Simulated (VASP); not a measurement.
## BP: single point with PBE+D3(BJ)

BP, a slab with vacuum:

```
CELL_PARAMETERS angstrom
3.20598 0.00000 0.00000
-1.60299 2.77646 0.00000
0.00000 0.00000 17.50000
ATOMIC_POSITIONS crystal
B 0.33333 0.66667 0.25714
B 0.77778 0.22222 0.44286
P 0.66667 0.33333 0.25714
P 0.11111 0.88889 0.44286
```

This cell differs from its parent crystal: layers slid over each other.

```yaml
Program: VASP 6.6.1
Task: single point
Functional: PBE
Dispersion: D3(BJ)
Potentials_or_basis: VASP PAW PBE potentials, release 64 (B, P)
Cutoff: 420 eV
k_mesh: 9 × 9 × 1
Occupations: gaussian, width 0.05 eV
Spin: no spin polarisation
Dipole_correction: yes
Further_INCAR_settings: ALGO = Normal; EDIFF = 1e-06; NBANDS = 16; NELMDL = -8
```

- Largest force: 0.219 eV/Å
- Band gap on the k mesh: 0.74 eV (least direct gap 0.84 eV)
- Dispersion energy per atom: -0.191 eV

Forces in eV/Å, atoms in the order of the input:
```
B   -0.014  0.008 -0.138
B    0.021 -0.012  0.042
P    0.052 -0.030 -0.112
P   -0.059  0.034  0.208
```

Levels at points of the mesh, in eV from the valence-band top:
| k point | band 4 | band 5 | band 6 | band 7 | band 8 | band 9 | band 10 | band 11 | band 12 | band 13 |
| --- | --- | --- | --- | --- | --- | --- | --- | --- | --- | --- |
| (0.00, 0.00, 0.00) | -3.16 | -1.79 | -1.75 | -1.64 | -1.60 | 3.92 | 4.47 | 4.51 | 4.63 | 4.69 |

It took 110 s on 1 thread of Intel(R) Xeon(R) Processor (Emerald Rapids) (shared host), peak memory 0.26 GiB.

Caveat: the cell differs from its parent crystal (layers slid over each other); semilocal functionals underestimate gaps, and a narrow one can read as zero.
